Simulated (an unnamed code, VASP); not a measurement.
## Two plane-wave programs on N

```
N
1.0
     6.05843    0.00000    0.00000
     0.00000    6.05843    0.00000
     0.00000    0.00000    6.05843
N
8
Cartesian
  0.3174 0.3174 0.3174
  2.7118 5.7410 3.3467
  3.3467 2.7118 5.7410
  5.7410 3.3467 2.7118
  5.7410 5.7410 5.7410
  3.3467 0.3174 2.7118
  2.7118 3.3467 0.3174
  0.3174 2.7118 3.3467
```

Alike in both runs: task relaxation of cell and atoms; functional PBEsol; k mesh 4 × 4 × 4; occupations gaussian, width 0.02 eV; no spin polarisation.

|  | VASP | unnamed code |
| --- | --- | --- |
| version | VASP 6.6.1 | unnamed code |
| potentials or method | VASP PAW PBE potentials, release 64 (N) | scalar-relativistic, plane waves, PAW |
| plane-wave cutoff (eV) | 600 | 420 |
| valence electrons in the cell | 40 | 40 |

The unnamed code gave:

```
gap on the k mesh at the Fermi level, each at its own relaxed structure (eV)  : 7.65
relaxed volume (Å³/atom)                                                      : 27.80
relaxed length of the cell vector where the two differ most in proportion (Å) : 6.058
```

Question: Estimate VASP's values.

Answer: gap on the k mesh at the Fermi level, each at its own relaxed structure (eV): 7.31; relaxed volume (Å³/atom): 24.08; relaxed length of the cell vector where the two differ most in proportion (Å): 5.776.

VASP's potentials were made for PBE, not for PBEsol. One of these differences is far larger than is usual between the two programs; its cause wasn't traced.

Noted on VASP's run: the standard files for N, O and F lose accuracy on very short bonds.
